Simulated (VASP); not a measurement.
A run of VASP 6.6.1 is set up as follows.

The input INCAR:

```
PREC     = Accurate       # precision mode
ENCUT    = 520            # plane-wave cutoff, eV
EDIFF    = 1E-6           # SCF threshold, eV
ISMEAR   = 0              # smearing method
SIGMA    = 0.02           # smearing width, eV
LREAL    = F              # projectors in reciprocal space
LASPH    = T              # aspherical terms in the spheres
NELM     = 100            # most SCF steps
ALGO     = Normal         # electronic algorithm
ISIF     = 2              # what is computed and relaxed
LWAVE    = F              # write WAVECAR
LCHARG   = F              # write CHGCAR
GGA      = PE             # functional
NBANDS   = 31             # bands
```

Contents of KPOINTS:

```
Automatic mesh
0
Gamma
  6 6 8
```

File POSCAR:

```
HfO2
1.0
    4.8803694195      0.0000000000      0.0000000000
    0.0000000000      4.8803694195      0.0000000000
    0.2590145057      0.0000000000      3.2376813208
Hf O
2 4
Direct
    0.0000000000      0.0000000000      0.0000000000
    0.5000000000      0.5000000000      0.5000000000
    0.1969445486      0.8068087267      0.4858476874
    0.3030554514      0.3068087267      0.0141523126
    0.6969445486      0.6931912733     -0.0141523126
    0.8030554514      0.1931912733      0.5141523126
```

Potentials or basis: VASP PAW PBE potentials, release 64 (Hf_pv, O).

Command:

```sh
$ cat potpaw_PBE.64/Hf_pv/POTCAR potpaw_PBE.64/O/POTCAR > POTCAR
$ mpirun -np 1 vasp_std > vasp.out
```

Question: What does it give for the band gap on the k mesh?

Answer: 3.72 eV.

Question: What does it give for the largest force?

Answer: 0.051 eV/Å.

Question: Estimate the pressure.

Answer: -3.1 GPa.

Forces in eV/Å, atoms in the order of the input:
```
Hf   0.000  0.000  0.000
Hf   0.000  0.000  0.000
O   -0.031  0.033  0.024
O    0.031  0.033 -0.024
O   -0.031 -0.033  0.024
O    0.031 -0.033 -0.024
```

Caveat: the cell stands under tension; spin-orbit coupling is left out, which moves the levels of the heavy elements. A k mesh can miss the band edges.

A run of the PBE single point behind this (6 atoms in its input) took 68 s of wall time on one MPI rank of Intel Xeon 6975P-C (Granite Rapids). The host was shared, so the time is rough.
